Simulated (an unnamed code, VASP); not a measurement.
**Al4O in VASP and in the unnamed code**

The input INCAR:

```
ALGO = Normal
EDIFF = 1E-7
ENCUT = 520
GGA = PE
ISIF = 2
ISMEAR = 0
LASPH = T
LCHARG = F
LREAL = F
LWAVE = F
NBANDS = 29
NELM = 100
PREC = Accurate
SIGMA = 0.1
```

The input KPOINTS:

```
k-points
0
Gamma
  4 4 2
```

The input POSCAR:

```
Al4O
1.0
    4.5929125136     -2.7847352432      0.0000000000
    4.5929125136      2.7847352432      0.0000000000
   -1.5878006033      0.0000000000      8.0937368467
Al O
8 2
Direct
    0.4641786017      0.9558032991      0.6777917887
    0.5399345795      0.0656899880      0.3786731056
    0.9558032991      0.4641786017      0.6777917887
    0.0656899880      0.5399345795      0.3786731056
    0.4555950416      0.4555950416      0.6745645318
    0.5644131860      0.5644131860      0.3879512249
    0.9798054023      0.9798054023      0.7982160681
    0.0586430005      0.0586430005      0.2189230492
    0.0291451798      0.0291451798      0.0093113315
    0.8862903246      0.8862903246      0.2978872223
```

Input for the unnamed code:

```yaml
crystal:
  lattice:
    - [4.5929125136, -2.7847352432, 0.0]
    - [4.5929125136, 2.7847352432, 0.0]
    - [-1.5878006033, 0.0, 8.0937368467]
  atoms:
    - { symbol: Al, position: [0.4641786017, 0.9558032991, 0.6777917887] }
    - { symbol: Al, position: [0.5399345795, 0.065689988, 0.3786731056] }
    - { symbol: Al, position: [0.9558032991, 0.4641786017, 0.6777917887] }
    - { symbol: Al, position: [0.065689988, 0.5399345795, 0.3786731056] }
    - { symbol: Al, position: [0.4555950416, 0.4555950416, 0.6745645318] }
    - { symbol: Al, position: [0.564413186, 0.564413186, 0.3879512249] }
    - { symbol: Al, position: [0.9798054023, 0.9798054023, 0.7982160681] }
    - { symbol: Al, position: [0.0586430005, 0.0586430005, 0.2189230492] }
    - { symbol: O, position: [0.0291451798, 0.0291451798, 0.0093113315] }
    - { symbol: O, position: [0.8862903246, 0.8862903246, 0.2978872223] }
basis:
  ecutwfc: 420
kpoints:
  mp_grid: { grid: [4, 4, 2] }
hamiltonian:
  xc: pbe
scf:
  occupations: { method: gaussian, width: 0.1 }
  lower_state_search: "off"
output:
  forces: true
  stress: true
  eigenvalues: true
```

Change from the starting cell: the structure that the rattled cell fell into.

Alike in both runs: task single point; functional PBE; k mesh 4 × 4 × 2; occupations gaussian, width 0.1 eV; no spin polarisation.

|  | VASP | unnamed code |
| --- | --- | --- |
| version | VASP 6.6.1 | unnamed code |
| potentials or method | VASP PAW PBE potentials, release 64 (Al, O), cutoff 520 eV | scalar-relativistic, plane waves, PAW |
| valence electrons in the cell | 36 | 36 |

VASP gave:

```
gap on the k mesh at the Fermi level (eV)                     : none
pressure (GPa)                                                : 0.1
traceless stress, the component that is largest in VASP (GPa) : 0.61
rms of the force components (eV/Å)                            : 0.065
```

Problem. What did the unnamed code give for the same quantities?

Solution. gap on the k mesh at the Fermi level (eV): none; pressure (GPa): 0.1; traceless stress, the component that is largest in VASP (GPa): 0.66; rms of the force components (eV/Å): 0.064.

Atom by atom the forces differ by 0.008 eV/Å (rms over components). A gap of «none» marks a metal or a gap that the smearing closes.

The k mesh is coarse, so the values compare programs but aren't converged.

Time and hardware:

|  | VASP | unnamed code |
| --- | --- | --- |
| wall time | not given | 2.2 s |
| run on | 1 core | 1 thread |
| processor | AMD EPYC 9R45 (Zen 5) | AMD EPYC 9R45 (Zen 5) |
| launch command | `mpirun -np 1 vasp_std > vasp.out` | `dft run input.yaml --threads 1 --pin off --max-ram 2560MiB --backend cpu --events-out ev --progress --plain --runs-dir out` |

Each run was timed once on a shared host, so it is rough. A time includes anything else that the run computed. The unnamed code was a development build. These times show the scale of the cost.
